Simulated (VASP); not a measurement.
**Cs4LiCa3F12 (a cell with a defect): relaxation of the atoms with PBEsol**

Cs4LiCa3F12 (a cell with a defect):

```
Cs Li Ca F
1.0
     8.98883    0.00000    0.00000
     0.00000    8.98883    0.00000
     0.00000    0.00000    8.98883
Cs Li Ca F
8 2 6 24
Direct
  0.99771 0.00147 0.99977
  0.00125 0.99995 0.50433
  0.00380 0.50073 0.99789
  0.99988 0.50066 0.50038
  0.49927 0.00274 0.99733
  0.50145 0.99735 0.50170
  0.49696 0.49911 0.00025
  0.49923 0.49910 0.50139
  0.24964 0.24918 0.24440
  0.25428 0.25040 0.75105
  0.24884 0.74640 0.24993
  0.24921 0.75245 0.74845
  0.75204 0.25119 0.25132
  0.74735 0.25100 0.74971
  0.75269 0.75155 0.25044
  0.74689 0.74896 0.74943
  0.24915 0.25354 0.99851
  0.24970 0.25054 0.49923
  0.25185 0.75240 0.99972
  0.25181 0.74749 0.49991
  0.74637 0.25097 0.00318
  0.74903 0.25365 0.49986
  0.75162 0.74899 0.99891
  0.74800 0.75060 0.50017
  0.99835 0.25730 0.24959
  0.99752 0.24921 0.75166
  0.99826 0.74959 0.25078
  0.00487 0.75029 0.74506
  0.50148 0.25090 0.25048
  0.50335 0.25094 0.74871
  0.49837 0.75245 0.25201
  0.49876 0.75179 0.74532
  0.25225 0.99878 0.24792
  0.25061 0.00085 0.75323
  0.25033 0.49680 0.25199
  0.25152 0.50067 0.75172
  0.75202 0.99983 0.25044
  0.74407 0.00202 0.75134
  0.74773 0.50072 0.25349
  0.74885 0.50319 0.75023
```

* Program: VASP 6.6.1
* Task: relaxation of the atoms
* Functional: PBEsol
* Potentials or basis: VASP PAW PBE potentials, release 64 (Cs_sv, Li_sv, Ca_sv, F)
* Cutoff: 650 eV
* k mesh: 1 × 1 × 1, shifted
* Occupations: fermi-dirac, width 0.05 eV
* Spin: collinear spin
* Dipole correction: no
* Further INCAR settings: LREAL = Auto; ALGO = Normal; EDIFF = 1e-07; ISYM = -1; IBRION = 2; EDIFFG = -0.03; NSW = 100

* Energy gained by relaxing: 6.9 meV/atom
* Ionic steps: 10
* Pressure after relaxing: -1.5 GPa
* Largest force after relaxing: 0.014 eV/Å
* Band gap on the k mesh: 7.67 eV
* Net moment: 1.87 μB per cell
* Site moments: Cs +0.01; Li -0.00; Ca -0.00; F +0.23, +0.25, +0.01, +0.02, +0.11, +0.12, +0.10 (each value once) μB
* Valence electrons inside the program's atomic spheres: Cs 6.57; Li 2.03; Ca 8.16; F 5.99, 5.98, 6.08, 6.07, 6.03, 6.04 (each value once)

Forces in eV/Å, atoms in the order of the input:
```
Cs  -0.006 -0.005 -0.007
Cs  -0.007 -0.005 -0.004
Cs  -0.002  0.004  0.002
Cs  -0.002  0.000  0.002
Cs   0.008 -0.006 -0.001
Cs  -0.002  0.001  0.004
Cs   0.005  0.009 -0.001
Cs   0.009  0.010  0.002
Li   0.001 -0.001 -0.006
Li   0.001 -0.001 -0.005
Ca  -0.006  0.005 -0.002
Ca   0.006 -0.003 -0.002
Ca  -0.005 -0.002 -0.002
Ca   0.007  0.002 -0.003
Ca   0.004  0.001  0.001
Ca   0.000  0.000 -0.001
F    0.000 -0.003  0.006
F    0.003  0.010  0.005
F    0.002  0.004  0.005
F    0.002  0.000 -0.001
F    0.003 -0.005 -0.004
F   -0.007  0.000 -0.002
F   -0.002 -0.001  0.000
F   -0.001 -0.003  0.002
F   -0.003 -0.005  0.006
F   -0.004  0.004 -0.003
F   -0.003  0.003  0.000
F   -0.005 -0.006  0.008
F    0.008  0.006  0.004
F    0.008 -0.001  0.005
F   -0.005  0.001  0.001
F   -0.001 -0.003  0.006
F    0.004 -0.006  0.004
F    0.001  0.005 -0.001
F   -0.003 -0.003  0.005
F   -0.002 -0.001 -0.004
F   -0.010 -0.008 -0.004
F    0.002 -0.003 -0.003
F    0.006 -0.001 -0.004
F   -0.001  0.005 -0.006
```

Stress tensor (GPa, compression positive):
```
-1.61  0.03  0.03
 0.03 -1.60  0.03
 0.03  0.03 -1.22
```

Step by step:
| step | energy change (eV) | largest force (eV/Å) | pressure (GPa) |
| --- | --- | --- | --- |
| 1 | 0.0000 | 0.5002 | -1.04 |
| 2 | -0.0877 | 0.3418 | -1.18 |
| 3 | -0.1634 | 0.3391 | -1.37 |
| 4 | -0.2105 | 0.2069 | -1.45 |
| 5 | -0.2494 | 0.1478 | -1.55 |
| 6 | -0.2664 | 0.0861 | -1.55 |
| 7 | -0.2707 | 0.0831 | -1.54 |
| 8 | -0.2753 | 0.0443 | -1.51 |
| 9 | -0.2759 | 0.0341 | -1.50 |
| 10 | -0.2767 | 0.0135 | -1.48 |

Final structure:
```cif
data_structure
_symmetry_space_group_name_H-M 'P 1'
_symmetry_Int_Tables_number 1
_cell_length_a 8.9888
_cell_length_b 8.9888
_cell_length_c 8.9888
_cell_angle_alpha 90.000
_cell_angle_beta 90.000
_cell_angle_gamma 90.000
_cell_volume 726.29
loop_
_atom_site_label
_atom_site_type_symbol
_atom_site_fract_x
_atom_site_fract_y
_atom_site_fract_z
_atom_site_occupancy
Cs1 Cs 0.01097 0.01201 0.99975 1
Cs2 Cs 0.01168 0.01241 0.50004 1
Cs3 Cs 0.01125 0.48898 0.99931 1
Cs4 Cs 0.01179 0.48865 0.50046 1
Cs5 Cs 0.48809 0.01204 0.00041 1
Cs6 Cs 0.48845 0.01175 0.49928 1
Cs7 Cs 0.48912 0.48986 0.00074 1
Cs8 Cs 0.48821 0.48901 0.50022 1
Li1 Li 0.24956 0.25195 0.24626 1
Li2 Li 0.25395 0.25010 0.75225 1
Ca1 Ca 0.25005 0.75013 0.24982 1
Ca2 Ca 0.24993 0.75086 0.74994 1
Ca3 Ca 0.75016 0.25091 0.25028 1
Ca4 Ca 0.74825 0.25058 0.75032 1
Ca5 Ca 0.75023 0.75079 0.25011 1
Ca6 Ca 0.74987 0.75080 0.74996 1
F1 F 0.25022 0.25082 0.00017 1
F2 F 0.24996 0.24994 0.50144 1
F3 F 0.24983 0.75013 0.99982 1
F4 F 0.25007 0.75027 0.49985 1
F5 F 0.74894 0.25102 0.00036 1
F6 F 0.74995 0.25047 0.50029 1
F7 F 0.75035 0.75048 0.00004 1
F8 F 0.74993 0.75121 0.50001 1
F9 F 0.00688 0.25188 0.24891 1
F10 F 0.00462 0.25033 0.75073 1
F11 F 0.00146 0.74950 0.25010 1
F12 F 0.00125 0.75123 0.74898 1
F13 F 0.49312 0.24978 0.24983 1
F14 F 0.49143 0.25068 0.75040 1
F15 F 0.49889 0.75112 0.24970 1
F16 F 0.49864 0.75089 0.74942 1
F17 F 0.24945 0.00691 0.24885 1
F18 F 0.25060 0.00733 0.75042 1
F19 F 0.25042 0.49350 0.24955 1
F20 F 0.25004 0.49434 0.75089 1
F21 F 0.75125 0.00224 0.25040 1
F22 F 0.74847 0.00202 0.75078 1
F23 F 0.74927 0.49951 0.25079 1
F24 F 0.74975 0.49935 0.75034 1
```

Levels at points of the mesh, in eV from the valence-band top:
Spin up:
| k point | band 151 | band 152 | band 153 | band 154 | band 155 | band 156 | band 157 | band 158 |
| --- | --- | --- | --- | --- | --- | --- | --- | --- |
| (0.25, 0.25, 0.25) | -0.22 | -0.22 | -0.20 | -0.19 | 7.67 | 8.53 | 8.58 | 8.60 |
Spin down:
```
           k point  band 151  band 152  band 153  band 154  band 155  band 156  band 157  band 158
(0.25, 0.25, 0.25)     -0.03     -0.03     -0.02      0.00      7.68      8.53      8.58      8.61
```

Run time: 54 min on 8 MPI ranks on Intel(R) Xeon(R) Platinum 8488C (Sapphire Rapids), on a shared host, peak memory 0.39 GiB a rank.

Caveat: a moment this small can come from the mesh or the smearing; the PAW data sets were made with another functional, which shifts forces and pressure a little; spin-orbit coupling is left out, which moves the levels of the heavy elements.
